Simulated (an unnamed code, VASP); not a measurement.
## GeMo2: VASP beside the unnamed code

```
CELL_PARAMETERS angstrom
4.56768 0.00000 0.00000
-2.28384 3.95573 0.00000
0.00000 0.00000 2.66841
ATOMIC_POSITIONS crystal
Ge 0.00000 0.00000 0.00000
Mo 0.33333 0.66667 0.50000
Mo 0.66667 0.33333 0.50000
```

Change from the starting cell: species swapped into the GdB2 type (P6/mmm, No. 191).

Alike in both runs: functional PBE; k mesh 12 × 12 × 16; occupations gaussian, width 0.1 eV; no spin polarisation.

The unnamed code relaxed the structure, and its values are those at the end. VASP's run is a single point on that final structure, the one shown.

```csv
,VASP,unnamed code
version,VASP 6.6.1,unnamed code
potentials or method,"VASP PAW PBE potentials, release 64 (Ge_d, Mo_sv)","scalar-relativistic, plane waves, PAW"
plane-wave cutoff (eV),520,420
valence electrons in the cell,42,42
```

```csv
,VASP,unnamed code,unnamed code less VASP
gap on the k mesh at the Fermi level (eV),none,none,-
pressure (GPa),0.4,0.0,-0.38
```

A gap of «none» marks a metal or a gap that the smearing closes.

Run times:

|  | VASP | unnamed code |
| --- | --- | --- |
| wall time | not given | 135 s |
| run on | 1 core | 1 thread |
| processor | Intel Xeon Platinum 8488C (Sapphire Rapids) | Arm Neoverse V2 |
| launch command | `mpirun -np 1 vasp_std > vasp.out` | `dft run input.yaml --threads 1 --pin off --max-ram 2560MiB --backend cpu --events-out ev --progress --plain --runs-dir out` |

Each time is that of a single run on a host shared with other jobs, which can slow it. The unnamed code's time covers its whole relaxation, of 13 steps. The unnamed code was a development build.
